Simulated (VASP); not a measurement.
# PbSe in VASP: further runs

Runs on PbSe. Level: HSE06. Tasks: single point.

Everything below comes from runs of VASP 6.6.1. Logs are shortened: lines on timing, memory, paths and dates and some standing lists are left out, and cuts for length are marked.

### Step 1. The cell of the first run

It takes space group F-43m (No. 216, cubic). The conventional cell has a = 7.061 Å, b = 7.061 Å, c = 7.061 Å, α = 90.00°, β = 90.00°, γ = 90.00°. Pb (site symmetry -43m) has 4 Se at 3.06 Å within 4.0 Å. Se (site symmetry -43m) has 4 Pb at 3.06 Å within 4.0 Å.

### Step 2. Single point, HSE06 (strain +3.1%)

The input, POSCAR:

```
PbSe
1.0
    0.0000000000      3.5306927491      3.5306927491
    3.5306927491      0.0000000000      3.5306927491
    3.5306927491      3.5306927491      0.0000000000
Pb Se
1 1
Direct
    0.0000000000      0.0000000000      0.0000000000
    0.2500000000      0.2500000000      0.2500000000
```

The input, INCAR.step1:

```
SYSTEM = PbSe
PREC = Accurate ; ENCUT = 400
EDIFF = 1E-5 ; ISMEAR = 0
SIGMA = 0.01 ; LREAL = .False.
LASPH = .True. ; NELM = 120
ALGO = Normal ; ISIF = 2
LWAVE = .True. ; NBANDS = 17
GGA = PE ; GGA_COMPAT = .False.
```

The input, INCAR.step2:

```
SYSTEM = PbSe
PREC = Accurate ; ENCUT = 400
EDIFF = 1E-6 ; ISMEAR = 0
SIGMA = 0.01 ; LREAL = .False.
LASPH = .True. ; NELM = 120
ALGO = Normal ; ISIF = 2
LWAVE = .False. ; LCHARG = .True.
GGA = PE ; LHFCALC = .True.
HFSCREEN = 0.2079 ; PRECFOCK = Normal
LELF = .True. ; LVHAR = .True.
NBANDS = 17 ; ISTART = 1
GGA_COMPAT = .False.
```

The input, KPOINTS:

```
regular mesh
0
Gamma
  4 4 4
  0 0 0
```

Potentials or basis: VASP PAW PBE potentials, release 64 (Pb_d, Se).

Started as:

```
$ cat potpaw_PBE.64/Pb_d/POTCAR potpaw_PBE.64/Se/POTCAR > POTCAR
$ cp INCAR.step1 INCAR
$ mpirun -np 1 vasp_std > vasp.out
$ cp INCAR.step2 INCAR
$ mpirun -np 1 vasp_std > vasp.out
```

OUTCAR:

```text
SYSTEM = PbSe
   PREC = Accurate
   ENCUT = 400
   EDIFF = 1E-6
   ISMEAR = 0
   LREAL = .False.
   LASPH = .True.
   NELM = 120
   ISIF = 2
   GGA = PE
   LHFCALC = .True.
   HFSCREEN = 0.2079
   PRECFOCK = Normal
   ISTART = 1

 ion  position               nearest neighbor table
   1  0.000  0.000  0.000-   2 3.06   2 3.06   2 3.06   2 3.06
   2  0.250  0.250  0.250-   1 3.06   1 3.06   1 3.06   1 3.06

  LATTYP: Found a face centered cubic cell.
 ALAT       =     7.0613854982

  Lattice vectors:

 A1 = (   0.0000000000,   3.5306927491,   3.5306927491)
 A2 = (   3.5306927491,   0.0000000000,   3.5306927491)
 A3 = (   3.5306927491,   3.5306927491,   0.0000000000)

Analysis of symmetry for initial positions (statically):
=====================================================================
 Subroutine PRICEL returns:
 Original cell was already a primitive cell.

 Routine SETGRP: Setting up the symmetry group for a
 face centered cubic supercell.

 Subroutine GETGRP returns: Found 24 space group operations
 (whereof 24 operations were pure point group operations)
 out of a pool of 48 trial point group operations.

The static configuration has the point symmetry T_d .

Analysis of symmetry for dynamics (positions and initial velocities):
=====================================================================
 Subroutine PRICEL returns:
 Original cell was already a primitive cell.

 Routine SETGRP: Setting up the symmetry group for a
 face centered cubic supercell.

 Subroutine GETGRP returns: Found 24 space group operations
 (whereof 24 operations were pure point group operations)
 out of a pool of 48 trial point group operations.

The dynamic configuration has the point symmetry T_d .

 Subroutine INISYM returns: Found 24 space group operations
 (whereof 24 operations are pure point group operations),
 and found     1 'primitive' translations

----------------------------------------------------------------------------------------

                                     Primitive cell

  volume of cell :      88.0258

  direct lattice vectors                    reciprocal lattice vectors
     0.000000000  3.530692749  3.530692749    -0.141615268  0.141615268  0.141615268
     3.530692749  0.000000000  3.530692749     0.141615268 -0.141615268  0.141615268
     3.530692749  3.530692749  0.000000000     0.141615268  0.141615268 -0.141615268

  length of vectors
     4.993153570  4.993153570  4.993153570     0.245284839  0.245284839  0.245284839

  position of ions in fractional coordinates (direct lattice)
     0.000000000  0.000000000  0.000000000
     0.250000000  0.250000000  0.250000000

  ion indices of the primitive-cell ions
   primitive index   ion index
                 1           1
                 2           2

----------------------------------------------------------------------------------------

 KPOINTS: regular mesh

Automatic generation of k-mesh.
 Grid dimensions read from file:
 generate k-points for:    4    4    4

 Generating k-lattice:

  Cartesian coordinates                     Fractional coordinates (reciprocal lattice)
    -0.035403817  0.035403817  0.035403817     0.250000000  0.000000000  0.000000000
     0.035403817 -0.035403817  0.035403817     0.000000000  0.250000000  0.000000000
     0.035403817  0.035403817 -0.035403817     0.000000000  0.000000000  0.250000000

  Length of vectors
     0.061321210  0.061321210  0.061321210

  Shift w.r.t. Gamma in fractional coordinates (k-lattice)
     0.000000000  0.000000000  0.000000000

 Subroutine IBZKPT returns following result:
 ===========================================

 Found      8 irreducible k-points:

 Following reciprocal coordinates:
            Coordinates               Weight
  0.000000  0.000000  0.000000      1.000000
  0.250000  0.000000  0.000000      8.000000
  0.500000  0.000000  0.000000      4.000000
  0.250000  0.250000  0.000000      6.000000
  0.500000  0.250000  0.000000     24.000000
 -0.250000  0.250000  0.000000     12.000000
  0.500000  0.500000  0.000000      3.000000
 -0.250000  0.500000  0.250000      6.000000
   k-points           NKPTS =      8   k-points in BZ     NKDIM =     64   number of bands    NBANDS=     17
   number of dos      NEDOS =    301   number of ions     NIONS =      2
   total plane-waves  NPLWV =  46656
   dimension x,y,z NGX =    36 NGY =   36 NGZ =   36
   dimension x,y,z NGXF=    72 NGYF=   72 NGZF=   72
   ions per type =               1   1
   NGX,Y,Z   is equivalent  to a cutoff of  11.99, 11.99, 11.99 a.u.
   NGXF,Y,Z  is equivalent  to a cutoff of  23.97, 23.97, 23.97 a.u.
 SYSTEM =  PbSe
   PREC   = accura    normal or accurate (medium, high low for compatibility)
   ISTART =      1    job   : 0-new  1-cont  2-samecut
   ICHARG =      0    charge: 1-file 2-atom 10-const
   ISPIN  =      1    spin polarized calculation?
   LNONCOLLINEAR =      F non collinear calculations
   LSORBIT =      F    spin-orbit coupling
   LASPH  =      T    aspherical Exc in radial PAW
   ENCUT  =  400.0 eV  29.40 Ry    5.42 a.u.   8.14  8.14  8.14*2*pi/ulx,y,z
   NELM   =    120;   NELMIN=  2; NELMDL=  0     # of ELM steps
   EDIFF  = 0.1E-05   stopping-criterion for ELM
   LREAL  =      F    real-space projection
   EDIFFG = 0.1E-04   stopping-criterion for IOM
   NSW    =      0    number of steps for IOM
   IBRION =     -1    ionic relax: 0-MD 1-quasi-New 2-CG
   NFREE  =      0    steps in history (QN), initial steepest desc. (CG)
   ISIF   =      2    stress and relaxation
   ISYM   =      3    0-nonsym 1-usesym 2-fastsym
   POTIM  = 0.5000    time-step for ionic-motion
   TEBEG  =    0.0;   TEEND  =   0.0 temperature during run
   PSTRESS=    0.0 pullay stress
   NELECT =      20.0000    total number of electrons
   NUPDOWN=      -1.0000    fix difference up-down
   EMIN   =  10.00;   EMAX   =-10.00  energy-range for DOS
   EFERMI =   0.00;   METHOD = LEGACY
   ISMEAR =     0;   SIGMA  =   0.01  broadening in eV -4-tet -1-fermi 0-gaus
   EFERMI_NEDOS =   21; number of points for ismear=-14 and -15
   IALGO  =     38    algorithm
   IMIX   =      1    mixing-type and parameters
     AMIX     =   0.40;   BMIX     =  1.00
     AMIX_MAG =   1.60;   BMIX_MAG =  1.00
  volume/ion in A,a.u.               =      44.01       297.01
  Fermi-wavevector in a.u.,A,eV,Ry     =   0.998960  1.887761 13.577549  0.997922
  Thomas-Fermi vector in A             =   2.131219
   LORBIT       =      0    0 simple, 1 ext, 2 COOP (PROOUT), +10 PAW based schemes
   GGA     = PE    functional components
   LHFCALC =     T    Hartree Fock is set to
   PRECFOCK=normal    Normal, Fast or Accurate (Low or Medium for compatibility)
   ENCUT4O =  -1.0   cutoff for four orbital integrals eV
   NKREDX  =     1    reduce k-point grid by
   NKREDY  =     1    reduce k-point grid by
   NKREDZ  =     1    reduce k-point grid by
   AEXX    =    0.2500 exact exchange contribution
   HFSCREEN=    0.2079 screening length (either q_TF or 0.3 A-1)
   HFSCREENC=   0.2079 screening length for correlation (either q_TF or 0.3 A-1)
   ENCUTFOCK=  -1.0 apply spherical cutoff to Coloumb kernel
   IVDW    =     0    specifies the selected vdW correction
   LEPSILON=     F    determine dielectric tensor
   LRPA    =     F    only Hartree local field effects (RPA)
 non-spin polarized calculation
 Gauss-broadening in eV      SIGMA  =   0.01
  energy-cutoff  :      400.00
  volume of cell :       88.03
 maximum number of plane-waves:      1639
 NGX is ok and might be reduce to    36

 number of electron      20.0000003 magnetization

 Free energy of the ion-electron system (eV)
  ---------------------------------------------------
  ext. energy  EPLUGINS =         0.00000000
  ---------------------------------------------------
  free energy    TOTEN  =        -9.24884018 eV

  energy without entropy =       -9.24884018  energy(sigma->0) =       -9.24884018

 E-fermi :   1.3482     XC(G=0):  -6.2005

 val. band max:        1.2368720994   @ k =  -0.2500   0.5000   0.2500
 cond. band min:       2.5272778559   @ k =   0.5000   0.5000   0.0000
 fundamental gap:      1.2904057564
 Fermi energy:         1.3481531693

 k-point     1 :       0.0000    0.0000    0.0000
  band No.  band energies     occupation
      1     -17.2873      2.00000
      2     -17.2873      2.00000
      3     -17.2873      2.00000
      4     -17.2640      2.00000
      5     -17.2640      2.00000
      6     -12.2910      2.00000
[... 9 lines left out ...]
     16      10.1956      0.00000
     17      10.9361      0.00000

 k-point     2 :       0.2500    0.0000    0.0000
  band No.  band energies     occupation
      1     -17.2945      2.00000
      2     -17.2841      2.00000
      3     -17.2841      2.00000
      4     -17.2636      2.00000
      5     -17.2636      2.00000
      6     -12.0544      2.00000
[... 9 lines left out ...]
     16       9.3745      0.00000
     17      10.3283      0.00000

 k-point     3 :       0.5000    0.0000    0.0000
  band No.  band energies     occupation
      1     -17.3017      2.00000
      2     -17.2816      2.00000
      3     -17.2816      2.00000
      4     -17.2625      2.00000
      5     -17.2625      2.00000
      6     -11.7740      2.00000
[... 9 lines left out ...]
     16      10.2644      0.00000
     17      10.2644      0.00000

 k-point     4 :       0.2500    0.2500    0.0000
  band No.  band energies     occupation
      1     -17.3010      2.00000
      2     -17.2804      2.00000
      3     -17.2804      2.00000
      4     -17.2661      2.00000
      5     -17.2620      2.00000
      6     -11.9716      2.00000
[... 9 lines left out ...]
     16      10.7746      0.00000
     17      12.3439      0.00000

 k-point     5 :       0.5000    0.2500    0.0000
  band No.  band energies     occupation
      1     -17.3070      2.00000
      2     -17.2784      2.00000
      3     -17.2773      2.00000
      4     -17.2657      2.00000
      5     -17.2616      2.00000
      6     -11.6808      2.00000
[... 9 lines left out ...]
     16      10.6650      0.00000
     17      11.2769      0.00000

 k-point     6 :      -0.2500    0.2500    0.0000
  band No.  band energies     occupation
      1     -17.3023      2.00000
      2     -17.2804      2.00000
      3     -17.2803      2.00000
      4     -17.2639      2.00000
      5     -17.2632      2.00000
      6     -11.7812      2.00000
[... 9 lines left out ...]
     16       9.8923      0.00000
     17      11.2363      0.00000

 k-point     7 :       0.5000    0.5000    0.0000
  band No.  band energies     occupation
      1     -17.3142      2.00000
      2     -17.2734      2.00000
      3     -17.2734      2.00000
      4     -17.2685      2.00000
      5     -17.2601      2.00000
      6     -11.5773      2.00000
[... 9 lines left out ...]
     16      11.8341      0.00000
     17      11.8443      0.00000

 k-point     8 :      -0.2500    0.5000    0.2500
  band No.  band energies     occupation
      1     -17.3091      2.00000
      2     -17.2788      2.00000
      3     -17.2740      2.00000
      4     -17.2658      2.00000
      5     -17.2621      2.00000
      6     -11.5742      2.00000
[... 9 lines left out ...]
     16      11.1177      0.00000
     17      11.2775      0.00000

------------------------ aborting loop because EDIFF is reached ----------------------------------------

  FORCE on cell =-STRESS in cart. coord.  units (eV):
  Direction    XX          YY          ZZ          XY          YZ          ZX
  --------------------------------------------------------------------------------------
  -------------------------------------------------------------------------------------
  Total       -1.3921245     -1.3921245     -1.3921245     -0.0000000      0.0000000     -0.0000000
  in kB      -25.3383825    -25.3383825    -25.3383825     -0.0000000      0.0000000     -0.0000000
  external PRESSURE =     -25.3383825 kB  Pullay stress =       0.0000000 kB

 VOLUME and BASIS-vectors are now :
 -----------------------------------------------------------------------------
  energy-cutoff  :      400.00
  volume of cell :       88.03
      direct lattice vectors                 reciprocal lattice vectors
     0.000000000  3.530692749  3.530692749    -0.141615268  0.141615268  0.141615268
     3.530692749  0.000000000  3.530692749     0.141615268 -0.141615268  0.141615268
     3.530692749  3.530692749  0.000000000     0.141615268  0.141615268 -0.141615268

 POSITION                                       TOTAL-FORCE (eV/Angst)
 -----------------------------------------------------------------------------------
      0.00000      0.00000      0.00000        -0.000000     -0.000000     -0.000000
      1.76535      1.76535      1.76535         0.000000      0.000000      0.000000
 -----------------------------------------------------------------------------------
    total drift:                                0.000007      0.000010     -0.000002

  FREE ENERGIE OF THE ION-ELECTRON SYSTEM (eV)
  ---------------------------------------------------
  free  energy   TOTEN  =        -9.2488401845 eV

  energy  without entropy=       -9.2488401845  energy(sigma->0) =       -9.24884018
```

Wall time 23 min (1 thread of Intel Xeon 8259CL, shared host); peak memory 0.32 GiB.

Results:

| Property | Result |
| --- | --- |
| Free energy | -9.2488 eV |
| Pressure | -2.5 GPa |
| Band gap on the k mesh | 1.29 eV (least direct gap 1.76 eV) |

Caveat: the cell differs from its parent crystal (strain +3.1%); the structure was generated, so it needn't be the stable form of PbSe; the PAW data sets were made with another functional, which shifts forces and pressure a little; spin-orbit coupling is left out, which moves the levels of the heavy elements. A k mesh can miss the band edges.

### Step 3. Single point, HSE06 (uniaxial z strain +1.1%)

The input, POSCAR:

```
PbSe
1.0
    0.0000000000      3.4232041391      3.4618863459
    3.4232041391      0.0000000000      3.4618863459
    3.4232041391      3.4232041391      0.0000000000
Pb Se
1 1
Direct
    0.0000000000      0.0000000000      0.0000000000
    0.2500000000      0.2500000000      0.2500000000
```

The input, INCAR.step1:

```
  PREC = Accurate
  ENCUT = 400
  EDIFF = 1E-5
  ISMEAR = 0
  SIGMA = 0.01
  LREAL = False
  LASPH = True
  NELM = 120
  ALGO = Normal
  ISIF = 2
  LWAVE = True
  GGA = PE
  NBANDS = 17
  GGA_COMPAT = False
```

The input, INCAR.step2:

```
  PREC = Accurate
  ENCUT = 400
  EDIFF = 1E-6
  ISMEAR = 0
  SIGMA = 0.01
  LREAL = False
  LASPH = True
  NELM = 120
  ALGO = Normal
  ISIF = 2
  LWAVE = False
  LCHARG = True
  GGA = PE
  LHFCALC = True
  HFSCREEN = 0.2079
  PRECFOCK = Normal
  LELF = True
  LVHAR = True
  ISTART = 1
  NBANDS = 17
  GGA_COMPAT = False
```

The input, KPOINTS:

```
regular mesh
0
Gamma
  4 4 4
```

Potentials or basis: VASP PAW PBE potentials, release 64 (Pb_d, Se).

Started as:

```
$ cat potpaw_PBE.64/Pb_d/POTCAR potpaw_PBE.64/Se/POTCAR > POTCAR
$ cp INCAR.step1 INCAR
$ mpirun -np 1 vasp_std > vasp.out
$ cp INCAR.step2 INCAR
$ mpirun -np 1 vasp_std > vasp.out
```

It took 20 min on 1 thread of Intel Xeon 8259CL, shared host; peak memory 0.29 GiB.

It converged, with:

- Free energy: -9.3121 eV
- Pressure: -0.3 GPa
- Band gap on the k mesh: 1.08 eV (least direct gap 1.66 eV)

Levels at points of the mesh, in eV from the valence-band top:
| k point | band 8 | band 9 | band 10 | band 11 | band 12 | band 13 |
| --- | --- | --- | --- | --- | --- | --- |
| (0.00, 0.00, 0.00) | -1.91 | -1.87 | -1.87 | 2.65 | 2.65 | 2.68 |
| (0.50, 0.00, 0.00) | -2.46 | -2.42 | -2.13 | 3.44 | 3.47 | 4.25 |
| (0.50, 0.50, 0.00) | -3.15 | -3.15 | -0.55 | 1.11 | 5.58 | 5.58 |
| (0.50, 0.00, 0.50) | -3.19 | -3.19 | -0.59 | 1.08 | 5.57 | 5.62 |

Caveat: the cell differs from its parent crystal (uniaxial z strain +1.1%); the structure was generated, so it needn't be the stable form of PbSe; the PAW data sets were made with another functional, which shifts forces and pressure a little; spin-orbit coupling is left out, which moves the levels of the heavy elements.
